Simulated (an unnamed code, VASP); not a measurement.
## One calculation of Si, two programs

Contents of POSCAR:

```
Si
1.0
   -3.3236145463      3.3236145463      3.3236145463
    3.3236145463     -3.3236145463      3.3236145463
    3.3236145463      3.3236145463     -3.3236145463
Si
8
Direct
    0.2026967597      0.1994875524      0.2046088590
    0.4998550578      0.0050853611      0.2997165687
    0.3006573898      0.5000000000      0.0020570415
   -0.0032092073      0.2954270865      0.4936175309
    0.7998974563      0.7966882490      0.8018095556
    0.4998550578      0.0050853611      0.7025158721
    0.7034566932      0.5000000000      0.0020570415
   -0.0032092073      0.6982263899      0.4936175309
```

INCAR.step1

```
SYSTEM = Si
ALGO = Normal
EDIFF = 1E-4
ENCUT = 520
GGA = PE
ISMEAR = 0
KPAR = 4
LASPH = .TRUE.
LCHARG = .FALSE.
LREAL = .FALSE.
LWAVE = .TRUE.
NBANDS = 26
NELM = 60
PREC = Accurate
SIGMA = 0.15
```

INCAR.step2

```
SYSTEM = Si
ALGO = Normal
EDIFF = 1E-6
ENCUT = 520
ISIF = 2
ISMEAR = 0
ISTART = 1
KPAR = 4
LASPH = .TRUE.
LCHARG = .TRUE.
LMIXTAU = .TRUE.
LREAL = .FALSE.
LVHAR = .TRUE.
LWAVE = .FALSE.
METAGGA = R2SCAN
NBANDS = 26
NELM = 60
PREC = Accurate
SIGMA = 0.15
```

KPOINTS

```
k-points
0
G
  8 8 8
  0 0 0
```

Input for the unnamed code:

```yaml
crystal:
  lattice:
    - [-3.3236145463, 3.3236145463, 3.3236145463]
    - [3.3236145463, -3.3236145463, 3.3236145463]
    - [3.3236145463, 3.3236145463, -3.3236145463]
  atoms:
    - { symbol: Si, position: [0.2026967597, 0.1994875524, 0.204608859] }
    - { symbol: Si, position: [0.4998550578, 0.0050853611, 0.2997165687] }
    - { symbol: Si, position: [0.3006573898, 0.5, 0.0020570415] }
    - { symbol: Si, position: [-0.0032092073, 0.2954270865, 0.4936175309] }
    - { symbol: Si, position: [0.7998974563, 0.796688249, 0.8018095556] }
    - { symbol: Si, position: [0.4998550578, 0.0050853611, 0.7025158721] }
    - { symbol: Si, position: [0.7034566932, 0.5, 0.0020570415] }
    - { symbol: Si, position: [-0.0032092073, 0.6982263899, 0.4936175309] }
basis:
  ecutwfc: 500
kpoints:
  mp_grid: { grid: [8, 8, 8] }
hamiltonian:
  xc: r2scan
scf:
  occupations: { method: gaussian, width: 0.15 }
output:
  forces: true
  stress: true
  eigenvalues: true
  write_density: true
  write_potential: true
  elf: true
  volumetric_format: npy
```

Change from the starting cell: mode 14 (397.8 1/cm) frozen in, largest displacement +0.030 Å.

Alike in both runs: task single point; functional r2SCAN; k mesh 8 × 8 × 8; occupations gaussian, width 0.15 eV; no spin polarisation.

|  | VASP | unnamed code |
| --- | --- | --- |
| version | VASP 6.6.1 | unnamed code |
| potentials or method | VASP PAW PBE potentials, release 64 (Si) | scalar-relativistic, plane waves, PAW |
| plane-wave cutoff (eV) | 520 | 500 |
| valence electrons in the cell | 32 | 32 |

|  | VASP | unnamed code | unnamed code less VASP |
| --- | --- | --- | --- |
| gap on the k mesh at the Fermi level (eV) | none | none | - |
| pressure (GPa) | -0.1 | 0.1 | +0.22 |
| traceless stress, the component that is largest in VASP (GPa) | -0.05 | -0.05 | 0.000 |
| rms of the force components (eV/Å) | 0.235 | 0.236 | +0.0008 |

VASP's potentials were made for PBE, not for r2SCAN. Atom by atom the forces differ by 0.006 eV/Å (rms over components). A gap of «none» marks a metal or a gap that the smearing closes. With one functional, cell and mesh, what is left measures potentials, basis and numerics.

Cost of the runs:

|  | unnamed code | VASP |
| --- | --- | --- |
| wall time | 43 s | not given |
| run on | 2 threads | 4 cores (one MPI rank each) |
| processor | Intel Xeon 6975P-C (Granite Rapids) | virtual AMD Turin |
| launch command | `dft run input.yaml --threads 2 --pin off --max-ram 5120MiB --backend cpu --events-out ev --progress --plain --runs-dir out` | `mpirun -np 4 vasp_std > vasp.out` |

Each run was timed once on a shared host, so it is rough. A run may also have computed things that aren't shown. The unnamed code was a development build. These times show the scale of the cost.
